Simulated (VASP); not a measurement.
Wanted: the native input for a VASP 6.6.1 run.

* Task: single point
* Functional: PBEsol
* Potentials or basis: VASP PAW PBE potentials, release 64 (Mg, Se)
* Cutoff: 600 eV
* k mesh: 6 × 6 × 6
* Occupations: gaussian, width 0.1 eV
* Spin: no spin polarisation
* Dipole correction: no
* Further INCAR settings: ALGO = Normal; EDIFF = 1e-06; NBANDS = 11

The structure of MgSe (sol) lies in POSCAR:

```
MgSe
1.0
    0.0000000000      2.9550000000      2.9550000000
    2.9550000000      0.0000000000      2.9550000000
    2.9550000000      2.9550000000      0.0000000000
Mg Se
1 1
Direct
    0.0000000000      0.0000000000      0.0000000000
    0.2500000000      0.2500000000      0.2500000000
```

One way to write it, as run:

INCAR

```
PREC = Accurate ; ENCUT = 600
EDIFF = 1E-6 ; ISMEAR = 0
SIGMA = 0.1 ; LREAL = F
LASPH = T ; NELM = 120
ALGO = Normal ; ISIF = 2
LWAVE = F ; LCHARG = F
GGA = PS ; NBANDS = 11
GGA_COMPAT = F
```

KPOINTS

```
Automatic mesh
0
Gamma
  6 6 6
```

Potentials or basis: VASP PAW PBE potentials, release 64 (Mg, Se).

Command:

```bash
$ cat potpaw_PBE.64/Mg/POTCAR potpaw_PBE.64/Se/POTCAR > POTCAR
$ mpirun -np 1 vasp_std > vasp.out
```

Results of the run:

The pressure is 0.7 GPa and the band gap on the k mesh is 2.58 eV, direct.

Caveat: the PAW data sets were made with another functional, which shifts forces and pressure a little.

Run time: 26 s on 1 thread of Intel Xeon 8259CL (shared host), peak memory 0.21 GiB.
